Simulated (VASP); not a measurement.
Write the native input for VASP 6.6.1 that does the following.

```
Task                   : single point
Functional             : PBE
Potentials or basis    : VASP PAW PBE potentials, release 64 (Sn_d, Mo_sv)
Cutoff                 : 500 eV
k mesh                 : 6 × 6 × 4
Occupations            : gaussian, width 0.1 eV
Spin                   : no spin polarisation
Dipole correction      : no
Further INCAR settings : ALGO = Normal; EDIFF = 1e-06; NBANDS = 21
```

The structure of SnMo lies in POSCAR:

```
SnMo
1.0
    3.5959638600      0.0000000000      0.0000000000
   -1.7979819300      3.1141960500      0.0000000000
    0.0000000000      0.0000000000      4.5692736100
Sn Mo
1 1
Direct
    0.0000000000      0.0000000000      0.5000000000
    0.0000000000      0.0000000000      0.0000000000
```

The cell was generated, and may not be a known phase.

These files were run (other wordings do the same):

INCAR

```
PREC = Accurate
ENCUT = 500
EDIFF = 1E-6
ISMEAR = 0
SIGMA = 0.1
LREAL = False
LASPH = True
NELM = 120
ALGO = Normal
ISIF = 2
LWAVE = False
LCHARG = False
GGA = PE
NBANDS = 21
GGA_COMPAT = False
```

KPOINTS

```
Automatic mesh
0
Gamma
  6 6 4
```

Potentials or basis: VASP PAW PBE potentials, release 64 (Sn_d, Mo_sv).

Run with:

```sh
$ cat potpaw_PBE.64/Sn_d/POTCAR potpaw_PBE.64/Mo_sv/POTCAR > POTCAR
$ mpirun -np 1 vasp_std > vasp.out
```

Results of the run:

The pressure is 21.0 GPa and the band gap on the k mesh is zero (bands 14 and 15 overlap by 0.86 eV).

Caveat: the stress differs along the axes, from -15 to 92 GPa; spin-orbit coupling is left out, which moves the levels of the heavy elements.

Wall time 13 s on 1 thread of Intel Xeon 8481C, on a shared host, peak memory 0.18 GiB.
